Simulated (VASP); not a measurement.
# Sb (Im-3m) in VASP: relaxation of cell and atoms with PBE

Aim: the relaxation of cell and atoms of Sb with PBE.

Everything below comes from runs of VASP 6.6.1. Logs are shortened: lines on timing, memory, paths and dates and some standing lists are left out, and cuts for length are marked.

### 1 The cell of the first run

The structure is cubic, space group Im-3m (No. 229). The conventional cell has a = 3.826 Å, b = 3.826 Å, c = 3.826 Å, α = 90.00°, β = 90.00°, γ = 90.00°. Within 4.4 Å of Sb (site symmetry m-3m) lie 14 Sb at 3.31 to 3.83 Å.

This isn't the form of Sb at room conditions, which is rhombohedral.

### 2 Relaxation of cell and atoms, PBE, non-collinear spin, zero start, spin-orbit coupling

Input file INCAR:

```
  PREC = Accurate
  ENCUT = 600
  EDIFF = 1E-6
  ISMEAR = -1
  SIGMA = 0.05
  LREAL = F
  LASPH = T
  NELM = 150
  ALGO = Normal
  ISIF = 3
  LWAVE = F
  LCHARG = F
  MAGMOM = 0 0 0
  LORBIT = 11
  LSORBIT = T
  GGA_COMPAT = F
  LORBMOM = T
  GGA = PE
  IBRION = 2
  NSW = 60
  EDIFFG = -0.005
```

Input file KPOINTS:

```
Automatic mesh
0
Gamma
  15 15 15
```

Input file POSCAR:

```
Sb
1.0
   -1.9129311828      1.9129311828      1.9129311828
    1.9129311828     -1.9129311828      1.9129311828
    1.9129311828      1.9129311828     -1.9129311828
Sb
1
Direct
    0.0000000000      0.0000000000      0.0000000000
```

Potentials or basis: VASP PAW PBE potentials, release 64 (Sb).

The run is started by

```console
$ cat potpaw_PBE.64/Sb/POTCAR > POTCAR
$ mpirun -np 1 vasp_ncl > vasp.out
```

OUTCAR:

```text
PREC = Accurate
   ENCUT = 600
   EDIFF = 1E-6
   ISMEAR = -1
   LREAL = F
   LASPH = T
   NELM = 150
   ISIF = 3
   LORBIT = 11
   LSORBIT = T
   GGA = PE
   IBRION = 2
   NSW = 60
   EDIFFG = -0.005

 ion  position               nearest neighbor table
   1  0.000  0.000  0.000-

  LATTYP: Found a body centered cubic cell.
 ALAT       =     3.8258623656

  Lattice vectors:

 A1 = (  -1.9129311828,   1.9129311828,   1.9129311828)
 A2 = (   1.9129311828,  -1.9129311828,   1.9129311828)
 A3 = (   1.9129311828,   1.9129311828,  -1.9129311828)

Analysis of symmetry for initial positions (statically):
=====================================================================
 Subroutine PRICEL returns:
 Original cell was already a primitive cell.

 Routine SETGRP: Setting up the symmetry group for a
 body centered cubic supercell.

 Subroutine GETGRP returns: Found 48 space group operations
 (whereof 48 operations were pure point group operations)
 out of a pool of 48 trial point group operations.

The static configuration has the point symmetry O_h .

Analysis of symmetry for dynamics (positions and initial velocities):
=====================================================================
 Subroutine PRICEL returns:
 Original cell was already a primitive cell.

 Routine SETGRP: Setting up the symmetry group for a
 body centered cubic supercell.

 Subroutine GETGRP returns: Found 48 space group operations
 (whereof 48 operations were pure point group operations)
 out of a pool of 48 trial point group operations.

The dynamic configuration has the point symmetry O_h .

Analysis of structural, dynamic, and magnetic symmetry:
=====================================================================
 Subroutine PRICEL returns:
 Original cell was already a primitive cell.

 Routine SETGRP: Setting up the symmetry group for a
 body centered cubic supercell.

 Subroutine GETGRP returns: Found 48 space group operations
 (whereof 48 operations were pure point group operations)
 out of a pool of 48 trial point group operations.

The overall configuration has the point symmetry O_h .

 Subroutine INISYM returns: Found 48 space group operations
 (whereof 48 operations are pure point group operations),
 and found     1 'primitive' translations

----------------------------------------------------------------------------------------

                                     Primitive cell

  volume of cell :      28.0000

  direct lattice vectors                    reciprocal lattice vectors
    -1.912931183  1.912931183  1.912931183     0.000000000  0.261378979  0.261378979
     1.912931183 -1.912931183  1.912931183     0.261378979  0.000000000  0.261378979
     1.912931183  1.912931183 -1.912931183     0.261378979  0.261378979  0.000000000

  length of vectors
     3.313294000  3.313294000  3.313294000     0.369645697  0.369645697  0.369645697

  position of ions in fractional coordinates (direct lattice)
     0.000000000  0.000000000  0.000000000

  ion indices of the primitive-cell ions
   primitive index   ion index
                 1           1

----------------------------------------------------------------------------------------

 KPOINTS: Automatic mesh

Automatic generation of k-mesh.
 Grid dimensions read from file:
 generate k-points for:   15   15   15

 Generating k-lattice:

  Cartesian coordinates                     Fractional coordinates (reciprocal lattice)
     0.000000000  0.017425265  0.017425265     0.066666667  0.000000000  0.000000000
     0.017425265  0.000000000  0.017425265     0.000000000  0.066666667  0.000000000
     0.017425265  0.017425265  0.000000000     0.000000000  0.000000000  0.066666667

  Length of vectors
     0.024643046  0.024643046  0.024643046

  Shift w.r.t. Gamma in fractional coordinates (k-lattice)
     0.000000000  0.000000000  0.000000000

 Subroutine IBZKPT returns following result:
[... 64 lines left out ...]
   ISMEAR =    -1;   SIGMA  =   0.05  broadening in eV -4-tet -1-fermi 0-gaus
   EFERMI_NEDOS =   21; number of points for ismear=-14 and -15
   IALGO  =     38    algorithm
   IMIX   =      4    mixing-type and parameters
     AMIX     =   0.40;   BMIX     =  1.00
     AMIX_MAG =   1.60;   BMIX_MAG =  1.00
  volume/ion in A,a.u.               =      28.00       188.95
  Fermi-wavevector in a.u.,A,eV,Ry     =   0.921889  1.742118 11.563320  0.849880
  Thomas-Fermi vector in A             =   2.047356
   LORBIT       =     11    0 simple, 1 ext, 2 COOP (PROOUT), +10 PAW based schemes
   GGA     = PE    functional components
   LHFCALC =     F    Hartree Fock is set to
   AEXX    =    0.0000 exact exchange contribution
   IVDW    =     0    specifies the selected vdW correction
   LEPSILON=     F    determine dielectric tensor
   LRPA    =     F    only Hartree local field effects (RPA)
 conjugate gradient relaxation of ions
  energy-cutoff  :      600.00
  volume of cell :       28.00
 maximum number of plane-waves:      1918
   NGX = 13   NGY = 13   NGZ = 13

--------------------------------------- Ionic step        1  -------------------------------------------

 number of electron       5.0000000 magnetization       0.0000000      0.0000000      0.0000000

 number of electron       4.9999999 magnetization       0.0000000      0.0000000     -0.0000000

 number of electron       4.9999999 magnetization      -0.0000000     -0.0000000      0.0000000

 Free energy of the ion-electron system (eV)
  ---------------------------------------------------
  ext. energy  EPLUGINS =         0.00000000
  ---------------------------------------------------
  free energy    TOTEN  =        -3.97275949 eV

  energy without entropy =       -3.96528630  energy(sigma->0) =       -3.96902290

------------------------ aborting loop because EDIFF is reached ----------------------------------------

  FORCE on cell =-STRESS in cart. coord.  units (eV):
  Direction    XX          YY          ZZ          XY          YZ          ZX
  --------------------------------------------------------------------------------------
  -------------------------------------------------------------------------------------
  Total       -0.2735186     -0.2735186     -0.2735186      0.0000000      0.0000000      0.0000000
  in kB      -15.6509013    -15.6509013    -15.6509013      0.0000000      0.0000000      0.0000000
  external PRESSURE =     -15.6509013 kB  Pullay stress =       0.0000000 kB
[... 61 lines left out ...]
 number of electron       5.0000000 magnetization       0.0000000      0.0000000     -0.0000000

 number of electron       5.0000000 magnetization      -0.0000000     -0.0000000      0.0000000

 Free energy of the ion-electron system (eV)
  ---------------------------------------------------
  ext. energy  EPLUGINS =         0.00000000
  ---------------------------------------------------
  free energy    TOTEN  =        -3.97686634 eV

  energy without entropy =       -3.96957226  energy(sigma->0) =       -3.97321930

 E-fermi :   8.3240     XC(G=0): -10.1852

 val. band max:        8.2430680989   @ k =  -0.2667   0.4000   0.0667
 cond. band min:       8.3330514377   @ k =   0.2000   0.1333   0.1333
 fundamental gap:      0.0899833388
 Fermi energy:         8.3239585026

 k-point     1 :       0.0000    0.0000    0.0000
  band No.  band energies     occupation
      1      -4.4372      1.00000
      2      -4.4372      1.00000
      3      12.9027      0.00000
      4      12.9027      0.00000
      5      14.1498      0.00000
      6      14.1498      0.00000
      7      14.1498      0.00000
      8      14.1498      0.00000
      9      18.7244      0.00000
     10      18.7244      0.00000
     11      18.7244      0.00000
     12      18.7244      0.00000
[... 331 lines left out ...]
 k-point    24 :       0.4000    0.2000   -0.0000
  band No.  band energies     occupation
      1      -0.0291      1.00000
      2      -0.0291      1.00000
      3       3.4454      1.00000
      4       3.4454      1.00000
      5       6.9105      1.00000
      6       6.9105      1.00000
      7      10.8850      0.00000
      8      10.8850      0.00000
      9      16.2267      0.00000
     10      16.2267      0.00000
     11      18.9098      0.00000
     12      18.9098      0.00000

 [... further k-points ...]
[... 5 lines left out ...]
  --------------------------------------------------------------------------------------
  -------------------------------------------------------------------------------------
  Total        0.0011590      0.0011590      0.0011590     -0.0000000      0.0000000     -0.0000000
  in kB        0.0683117      0.0683117      0.0683117     -0.0000000      0.0000000     -0.0000000
  external PRESSURE =       0.0683117 kB  Pullay stress =       0.0000000 kB
[... 16 lines left out ...]
  FREE ENERGIE OF THE ION-ELECTRON SYSTEM (eV)
  ---------------------------------------------------
  free  energy   TOTEN  =        -3.9768663449 eV

  energy  without entropy=       -3.9695722591  energy(sigma->0) =       -3.97321930

 reached required accuracy - stopping structural energy minimisation

 orbital moment (x)

 # of ion     p       d       tot
 ----------------------------------------
  1         0.000  -0.000  -0.000
 ----------------------------------------
            0.000  -0.000  -0.000

 orbital moment (y)

 # of ion     p       d       tot
 ----------------------------------------
  1         0.000   0.000   0.000
 ----------------------------------------
            0.000   0.000   0.000

 orbital moment (z)

 # of ion     p       d       tot
 ----------------------------------------
  1         0.000   0.000   0.000
 ----------------------------------------
            0.000   0.000   0.000

 Spin-Orbit-Coupling matrix elements

 Ion:    1  E_soc:     -0.1391541
 l=   1
     0.0000000    -0.0229835    -0.0229835
    -0.0229835     0.0000000    -0.0229835
    -0.0229835    -0.0229835     0.0000000
 l=   2
     0.0000000    -0.0000564     0.0000000    -0.0000564    -0.0001525
    -0.0000564     0.0000000    -0.0001144    -0.0000564    -0.0000381
     0.0000000    -0.0001144     0.0000000    -0.0001144     0.0000000
    -0.0000564    -0.0000564    -0.0001144     0.0000000    -0.0000381
    -0.0001525    -0.0000381     0.0000000    -0.0000381     0.0000000
 l=   3
     0.0000000     0.0000000     0.0000000     0.0000000     0.0000000     0.0000000     0.0000000
     0.0000000     0.0000000     0.0000000     0.0000000     0.0000000     0.0000000     0.0000000
     0.0000000     0.0000000     0.0000000     0.0000000     0.0000000     0.0000000     0.0000000
     0.0000000     0.0000000     0.0000000     0.0000000     0.0000000     0.0000000     0.0000000
     0.0000000     0.0000000     0.0000000     0.0000000     0.0000000     0.0000000     0.0000000
     0.0000000     0.0000000     0.0000000     0.0000000     0.0000000     0.0000000     0.0000000
     0.0000000     0.0000000     0.0000000     0.0000000     0.0000000     0.0000000     0.0000000

 total charge

# of ion       s       p       d       tot
------------------------------------------
    1        1.244   1.052   0.038   2.333

 magnetization (x)

# of ion       s       p       d       tot
------------------------------------------
    1       -0.000  -0.000   0.000  -0.000

 magnetization (y)

# of ion       s       p       d       tot
------------------------------------------
    1       -0.000   0.000  -0.000   0.000

 magnetization (z)

# of ion       s       p       d       tot
------------------------------------------
    1       -0.000   0.000  -0.000   0.000
```

Wall time 92 s (1 thread of AMD EPYC 9R45 (Zen 5), shared host); peak memory 0.26 GiB.

What came out:

| Property | Result |
| --- | --- |
| Free energy | -3.9769 eV |
| Relaxed volume | 27.18 Å³/atom |
| Relaxed cell | a = 3.281 Å, b = 3.281 Å, c = 3.281 Å, α = 109.47°, β = 109.47°, γ = 109.47° |
| Space group after relaxing (to 0.1 Å) | Im-3m (No. 229) |
| Energy gained by relaxing | 4.1 meV/atom |
| Ionic steps | 3 |
| Pressure after relaxing | 0.0 GPa |
| Net moment | 0.00 μB per cell |
| Valence electrons inside the program's atomic spheres | Sb 2.33 |

The path:
| step | energy change (eV) | largest force (eV/Å) | pressure (GPa) | volume (Å³) |
| --- | --- | --- | --- | --- |
| 1 | 0.0000 | 0.0000 | -1.57 | 28.00 |
| 2 | -0.0036 | 0.0000 | 0.61 | 26.91 |
| 3 | -0.0041 | 0.0000 | 0.01 | 27.18 |

Final structure:
```yaml
crystal:
  lattice:
    - [-1.89417, 1.89417, 1.89417]
    - [1.89417, -1.89417, 1.89417]
    - [1.89417, 1.89417, -1.89417]
  atoms:
    - { symbol: Sb, position: [0.00000, 0.00000, 0.00000] }
```

Moments on the atoms (μB; x, y, z):
```
Sb  0.00 0.00 0.00
```
